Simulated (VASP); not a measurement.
A run of VASP 6.6.1 is set up as follows.

INCAR

```
SYSTEM = NbH2
ALGO = Normal ; EDIFF = 1E-7
ENCUT = 520 ; GGA = PS
ISIF = 2 ; ISMEAR = -1
LASPH = .True. ; LCHARG = .True.
LELF = .True. ; LREAL = .False.
LVHAR = .True. ; LWAVE = .False.
NBANDS = 14 ; NELM = 100
PREC = Accurate ; SIGMA = 0.05
```

KPOINTS

```
k-points
0
Gamma
  16 16 16
  0 0 0
```

Contents of POSCAR:

```
NbH2
1.0
    0.0000000000      2.2440531135      2.2440531135
    2.2440531135      0.0000000000      2.2440531135
    2.2440531135      2.2440531135      0.0000000000
Nb H
1 2
Direct
    0.0000000000      0.0000000000      0.0000000000
    0.2500000000      0.2500000000      0.2500000000
    0.7500000000      0.7500000000      0.7500000000
```

Potentials or basis: VASP PAW PBE potentials, release 64 (Nb_sv, H).

Command:

```bash
$ cat potpaw_PBE.64/Nb_sv/POTCAR potpaw_PBE.64/H/POTCAR > POTCAR
$ mpirun -np 1 vasp_std > vasp.out
```

Task: Estimate the pressure.

Result: 3.5 GPa.

Task: What does it give for the band gap on the k mesh?

Result: Zero (an odd number of electrons rules out a gap without spin polarisation).

Caveat: the cell stands under pressure; the PAW data sets were made with another functional, which shifts forces and pressure a little; an odd number of electrons without spin polarisation forces a metal; a magnetic or distorted state may lie lower.

The PBEsol single point behind this (3 atoms in its input) took 55 s (wall time) on one MPI rank of AMD EPYC 7R43 (Zen 3). The host was shared with other jobs, which can slow a run.
